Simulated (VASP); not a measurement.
# ScInAg (P1) in VASP: single point with r2SCAN

Aim: the single point of ScInAg with r2SCAN.

Everything below comes from runs of VASP 6.6.1. Logs are shortened: lines on timing, memory, paths and dates and some standing lists are left out, and cuts for length are marked.

### Step 1. The cell of the first run

The typed cell holds 9 atoms: a = 6.984 Å, b = 7.074 Å, c = 4.339 Å, α = 91.31°, β = 88.88°, γ = 59.56°.

### Step 2. Single point, r2SCAN

File POSCAR:

```
ScInAg
1.0
    3.4451077100      6.0746905600      0.0690822700
   -3.5352462000      6.1267320400     -0.0812215500
    0.0920877000     -0.0042944500      4.3378807000
Sc Ag In
3 3 3
Direct
    0.5368440000      0.4425600000      0.4793930000
    0.4254950000      0.9906660000      0.4802700000
    0.9919640000      0.5925760000      0.4615770000
    0.2835190000      0.7462380000      0.9883200000
    0.7438950000      0.0142900000      0.0441840000
    0.9999140000      0.2446060000      0.9651640000
    0.6488570000      0.6916640000      0.9704860000
    0.3111540000      0.3616280000      0.9682150000
    0.9820380000      0.9479350000      0.5284790000
```

File INCAR.step1:

```
  ALGO = Normal
  EDIFF = 1E-4
  ENCUT = 520
  GGA = PE
  ISMEAR = -5
  LASPH = True
  LCHARG = False
  LMAXMIX = 4
  LREAL = False
  LWAVE = True
  NBANDS = 62
  NELM = 100
  PREC = Accurate
  SIGMA = 0.1
```

File INCAR.step2:

```
  ALGO = Normal
  EDIFF = 1E-7
  ENCUT = 520
  ISIF = 2
  ISMEAR = -1
  ISTART = 1
  LASPH = True
  LCHARG = False
  LMAXMIX = 4
  LMIXTAU = True
  LORBIT = 10
  LREAL = False
  LWAVE = False
  METAGGA = R2SCAN
  NBANDS = 62
  NELM = 100
  PREC = Accurate
  SIGMA = 0.1
```

File KPOINTS:

```
k-points
0
Gamma
  3 3 4
```

Potentials or basis: VASP PAW PBE potentials, release 64 (Sc_sv, Ag, In_d).

Started as:

```sh
cat potpaw_PBE.64/Sc_sv/POTCAR potpaw_PBE.64/Ag/POTCAR potpaw_PBE.64/In_d/POTCAR > POTCAR
cp INCAR.step1 INCAR
mpirun -np 1 vasp_std > vasp.out
cp INCAR.step2 INCAR
mpirun -np 1 vasp_std > vasp.out
```

OUTCAR:

```text
EDIFF = 1E-7
   ENCUT = 520
   ISIF = 2
   ISMEAR = -1
   ISTART = 1
   LASPH = True
   LORBIT = 10
   LREAL = False
   METAGGA = R2SCAN
   NELM = 100
   PREC = Accurate

 ion  position               nearest neighbor table
   1  0.537  0.443  0.479-   8 2.85   4 2.90   8 2.95   4 2.96   7 3.09   5 3.17   7 3.18   9 3.32
                             3 3.40   9 3.71
   2  0.425  0.991  0.480-   7 2.85   7 2.90   5 2.96   8 3.09   4 3.19   9 3.26   4 3.26   6 3.26
                             8 3.27   5 3.40   6 3.48
   3  0.992  0.593  0.462-   9 2.49   8 2.86   7 3.02   8 3.02   7 3.06   5 3.21   6 3.21   6 3.31
                             1 3.40   4 3.42
   4  0.284  0.746  0.988-   7 2.38   8 2.63   9 2.77   1 2.90   9 2.93   1 2.96   6 3.05   2 3.19
                             5 3.25   2 3.26   3 3.42
   5  0.744  0.014  0.044-   9 2.61   9 2.65   7 2.69   8 2.80   2 2.96   6 2.99   1 3.17   3 3.21
                             4 3.25   2 3.40
   6  1.000  0.245  0.965-   8 2.69   9 2.85   7 2.85   5 2.99   4 3.05   3 3.21   2 3.26   9 3.30
                             3 3.31   2 3.48
   7  0.649  0.692  0.970-   4 2.38   5 2.69   2 2.85   6 2.85   2 2.90   3 3.02   3 3.06   1 3.09
                             1 3.18   8 3.99
   8  0.311  0.362  0.968-   4 2.63   6 2.69   5 2.80   1 2.85   3 2.86   1 2.95   3 3.02   2 3.09
                             2 3.27   7 3.99
   9  0.982  0.948  0.528-   3 2.49   5 2.61   5 2.65   4 2.77   6 2.85   4 2.93   2 3.26   6 3.30
                             1 3.32   1 3.71

  LATTYP: Found a triclinic cell.
 ALAT       =     4.3388601676
 B/A-ratio  =     2.5427063577
 C/A-ratio  =     3.4473769381
 COS(alpha) =     0.0005208638
 COS(beta)  =     0.5784045667
 COS(gamma) =     0.7742205480

  Lattice vectors:

 A1 = (  -0.0920877000,   0.0042944500,  -4.3378807000)
 A2 = (   3.2609323100,   6.0832794600,  -8.6066791300)
 A3 = (  -0.0940369100, -12.1928337000,  -8.6636221200)

Analysis of symmetry for initial positions (statically):
=====================================================================
 Subroutine PRICEL returns:
 Original cell was already a primitive cell.

 Routine SETGRP: Setting up the symmetry group for a
 triclinic supercell.

 Subroutine GETGRP returns: Found  1 space group operations
 (whereof  1 operations were pure point group operations)
 out of a pool of  2 trial point group operations.

The static configuration has the point symmetry C_1 .

Analysis of symmetry for dynamics (positions and initial velocities):
=====================================================================
 Subroutine PRICEL returns:
 Original cell was already a primitive cell.

 Routine SETGRP: Setting up the symmetry group for a
 triclinic supercell.

 Subroutine GETGRP returns: Found  1 space group operations
 (whereof  1 operations were pure point group operations)
 out of a pool of  2 trial point group operations.

The dynamic configuration has the point symmetry C_1 .

 Subroutine INISYM returns: Found  1 space group operations
 (whereof  1 operations are pure point group operations),
 and found     1 'primitive' translations

----------------------------------------------------------------------------------------

                                     Primitive cell

  volume of cell :     184.6344

  direct lattice vectors                    reciprocal lattice vectors
     3.445107710  6.074690560  0.069082270     0.143942174  0.083018076 -0.002973523
    -3.535246200  6.126732040 -0.081221550    -0.142722985  0.080906379  0.003109924
     0.092087700 -0.004294450  4.337880700    -0.004964644  0.000192782  0.230632901

  length of vectors
     6.983939067  7.073995202  4.338860168     0.166193238  0.164089500  0.230686410

  position of ions in fractional coordinates (direct lattice)
     0.536844000  0.442560000  0.479393000
     0.425495000  0.990666000  0.480270000
     0.991964000  0.592576000  0.461577000
     0.283519000  0.746238000  0.988320000
     0.743895000  0.014290000  0.044184000
     0.999914000  0.244606000  0.965164000
     0.648857000  0.691664000  0.970486000
     0.311154000  0.361628000  0.968215000
[... 27 lines left out ...]
    -0.001241161  0.000048195  0.057658225    -0.000000000  0.000000000  0.250000000

  Length of vectors
     0.055397746  0.054696500  0.057671603

  Shift w.r.t. Gamma in fractional coordinates (k-lattice)
     0.000000000  0.000000000  0.000000000

 Subroutine IBZKPT returns following result:
 ===========================================

 Found     19 irreducible k-points:

 Following reciprocal coordinates:
            Coordinates               Weight
  0.000000  0.000000  0.000000      1.000000
  0.333333 -0.000000  0.000000      2.000000
 -0.000000  0.333333 -0.000000      2.000000
  0.333333  0.333333  0.000000      2.000000
 -0.333333  0.333333  0.000000      2.000000
  0.000000  0.000000  0.250000      2.000000
[... 11 lines left out ...]
  0.333333  0.333333  0.500000      2.000000
 -0.333333  0.333333  0.500000      2.000000
   k-points           NKPTS =     19   k-points in BZ     NKDIM =     19   number of bands    NBANDS=     62
   number of dos      NEDOS =    301   number of ions     NIONS =      9
   total plane-waves  NPLWV =  93312
   dimension x,y,z NGX =    54 NGY =   54 NGZ =   32
   dimension x,y,z NGXF=   108 NGYF=  108 NGZF=   64
   ions per type =               3   3   3
   NGX,Y,Z   is equivalent  to a cutoff of  12.85, 12.69, 12.26 a.u.
   NGXF,Y,Z  is equivalent  to a cutoff of  25.71, 25.38, 24.52 a.u.
 SYSTEM =  unknown system
   PREC   = accura    normal or accurate (medium, high low for compatibility)
   ISTART =      1    job   : 0-new  1-cont  2-samecut
   ICHARG =      0    charge: 1-file 2-atom 10-const
   ISPIN  =      1    spin polarized calculation?
   LNONCOLLINEAR =      F non collinear calculations
   LSORBIT =      F    spin-orbit coupling
   LASPH  =      T    aspherical Exc in radial PAW
   ENCUT  =  520.0 eV  38.22 Ry    6.18 a.u.  12.99 13.15  8.07*2*pi/ulx,y,z
   NELM   =    100;   NELMIN=  2; NELMDL=  0     # of ELM steps
   EDIFF  = 0.1E-06   stopping-criterion for ELM
   LREAL  =      F    real-space projection
   EDIFFG = 0.1E-05   stopping-criterion for IOM
   NSW    =      0    number of steps for IOM
   IBRION =     -1    ionic relax: 0-MD 1-quasi-New 2-CG
   NFREE  =      0    steps in history (QN), initial steepest desc. (CG)
   ISIF   =      2    stress and relaxation
   ISYM   =      2    0-nonsym 1-usesym 2-fastsym
   POTIM  = 0.5000    time-step for ionic-motion
   TEBEG  =    0.0;   TEEND  =   0.0 temperature during run
   PSTRESS=    0.0 pullay stress
   NELECT =     105.0000    total number of electrons
   NUPDOWN=      -1.0000    fix difference up-down
   EMIN   =  10.00;   EMAX   =-10.00  energy-range for DOS
   EFERMI =   0.00;   METHOD = LEGACY
   ISMEAR =    -1;   SIGMA  =   0.10  broadening in eV -4-tet -1-fermi 0-gaus
   EFERMI_NEDOS =   21; number of points for ismear=-14 and -15
   IALGO  =     38    algorithm
   IMIX   =      4    mixing-type and parameters
     AMIX     =   0.40;   BMIX     =  1.00
     AMIX_MAG =   1.60;   BMIX_MAG =  1.00
  volume/ion in A,a.u.               =      20.51       138.44
  Fermi-wavevector in a.u.,A,eV,Ry     =   1.356335  2.563102 25.029891  1.839645
  Thomas-Fermi vector in A             =   2.483347
   LORBIT       =     10    0 simple, 1 ext, 2 COOP (PROOUT), +10 PAW based schemes
   METAGGA = R2SCAN    functional components
   LHFCALC =     F    Hartree Fock is set to
   AEXX    =    0.0000 exact exchange contribution
   IVDW    =     0    specifies the selected vdW correction
   LEPSILON=     F    determine dielectric tensor
   LRPA    =     F    only Hartree local field effects (RPA)
 non-spin polarized calculation
  energy-cutoff  :      520.00
  volume of cell :      184.63
 maximum number of plane-waves:      4991
 NGX is ok and might be reduce to    54
   NGX = 25   NGY = 27   NGZ = 17

 number of electron     105.0000000 magnetization

 Free energy of the ion-electron system (eV)
  ---------------------------------------------------
  ext. energy  EPLUGINS =         0.00000000
  ---------------------------------------------------
  free energy    TOTEN  =      -167.07960739 eV

  energy without entropy =     -166.86031060  energy(sigma->0) =     -166.96995899

 E-fermi :   7.2351     XC(G=0): -11.8983

 val. band max:        7.2337160694   @ k =   0.3333   0.3333   0.0000
 cond. band min:       7.2700918159   @ k =  -0.3333  -0.0000   0.2500
 fundamental gap:      0.0363757465
 Fermi energy:         7.2350666421

 k-point     1 :       0.0000    0.0000    0.0000
  band No.  band energies     occupation
      1     -44.8557      2.00000
      2     -44.8354      2.00000
      3     -44.4789      2.00000
      4     -22.5558      2.00000
      5     -22.5315      2.00000
      6     -22.5229      2.00000
[... 1224 lines left out ...]
     61       9.5086      0.00000
     62       9.5684      0.00000

------------------------ aborting loop because EDIFF is reached ----------------------------------------

  FORCE on cell =-STRESS in cart. coord.  units (eV):
  Direction    XX          YY          ZZ          XY          YZ          ZX
  --------------------------------------------------------------------------------------
  -------------------------------------------------------------------------------------
  Total        7.6641356     14.2478638      6.2867809      0.4350655      1.1770146     -2.6227745
  in kB       66.5060309    123.6367562     54.5539470      3.7753091     10.2136197    -22.7592945
  external PRESSURE =      81.5655780 kB  Pullay stress =       0.0000000 kB

 VOLUME and BASIS-vectors are now :
 -----------------------------------------------------------------------------
  energy-cutoff  :      520.00
  volume of cell :      184.63
      direct lattice vectors                 reciprocal lattice vectors
     3.445107710  6.074690560  0.069082270     0.143942174  0.083018076 -0.002973523
    -3.535246200  6.126732040 -0.081221550    -0.142722985  0.080906379  0.003109924
     0.092087700 -0.004294450  4.337880700    -0.004964644  0.000192782  0.230632901

 POSITION                                       TOTAL-FORCE (eV/Angst)
 -----------------------------------------------------------------------------------
      0.32907      5.97055      2.08069         0.718624      0.751597     -0.345630
     -1.99215      8.65223      2.03228        -1.012812      0.361207      0.200259
      1.36503      9.65445      2.02266         1.505450     -3.097064     -0.003125
     -1.57037      6.29005      4.24619        -2.858346     -1.952490      0.352928
      2.51635      4.60629      0.24189        -0.600719     -0.019385     -0.228256
      2.66895      7.56866      4.23598        -0.104776     -0.472504      0.135589
     -0.12045      8.17508      4.19850         2.818619      1.729829     -0.143286
     -0.11732      4.10160      4.19212         0.974966     -0.948958      0.043816
      0.08071     11.77105      2.28333        -1.441006      3.647768     -0.012295
 -----------------------------------------------------------------------------------
    total drift:                                0.000152     -0.000841     -0.001883

  FREE ENERGIE OF THE ION-ELECTRON SYSTEM (eV)
  ---------------------------------------------------
  free  energy   TOTEN  =      -167.0796073871 eV

  energy  without entropy=     -166.8603106015  energy(sigma->0) =     -166.96995899

 total charge

# of ion       s       p       d       tot
------------------------------------------
    1        2.177   6.117   0.972   9.267
    2        2.173   6.113   0.968   9.254
    3        2.195   6.138   1.081   9.414
    4        0.545   0.494   9.096  10.136
    5        0.517   0.446   9.089  10.052
    6        0.475   0.338   9.099   9.912
    7        0.926   1.018   9.853  11.797
    8        0.919   0.991   9.833  11.743
    9        0.936   0.908   9.857  11.701
--------------------------------------------------
tot         10.863  22.565  59.848  93.276
```

Run time: 14 min. Hardware: 1 thread of Intel Xeon 6975P-C (Granite Rapids), shared host; peak memory 0.43 GiB.

Results:

```yaml
Free_energy: -167.0796 eV
Pressure: 8.2 GPa
Largest_force: 3.922 eV/Å
Band_gap_on_the_k_mesh: zero (an odd number of electrons rules out a gap without spin polarisation)
Valence_electrons_inside_the_program's_atomic_spheres: Sc 9.27, 9.25, 9.41; Ag 10.14, 10.05, 9.91; In 11.80, 11.74, 11.70
```

Forces in eV/Å, atoms in the order of the input:
```
Sc   0.719  0.752 -0.346
Sc  -1.013  0.361  0.200
Sc   1.505 -3.097 -0.003
Ag  -2.858 -1.952  0.353
Ag  -0.601 -0.019 -0.228
Ag  -0.105 -0.473  0.136
In   2.819  1.730 -0.143
In   0.975 -0.949  0.044
In  -1.441  3.648 -0.012
```

Stress tensor (GPa, compression positive):
```
 6.65  0.38 -2.28
 0.38 12.36  1.02
-2.28  1.02  5.46
```

Levels at points of the mesh, in eV from the Fermi level:
```
           k point  band 50  band 51  band 52  band 53  band 54  band 55  band 56  band 57
(0.00, 0.00, 0.00)    -0.36    -0.17     0.12     0.75     0.88     0.97     1.11     1.43
(0.00, 0.00, 0.50)    -1.57    -1.18    -0.94    -0.81    -0.41     0.80     1.43     1.59
```

Caveat: the k points lie up to 0.36 Å⁻¹ apart, too coarse for converged energies and pressures of a metal; the PAW data sets were made with another functional, which shifts forces and pressure a little; spin-orbit coupling is left out, which moves the levels of the heavy elements; tetrahedron occupations give inexact forces and stress in metals.
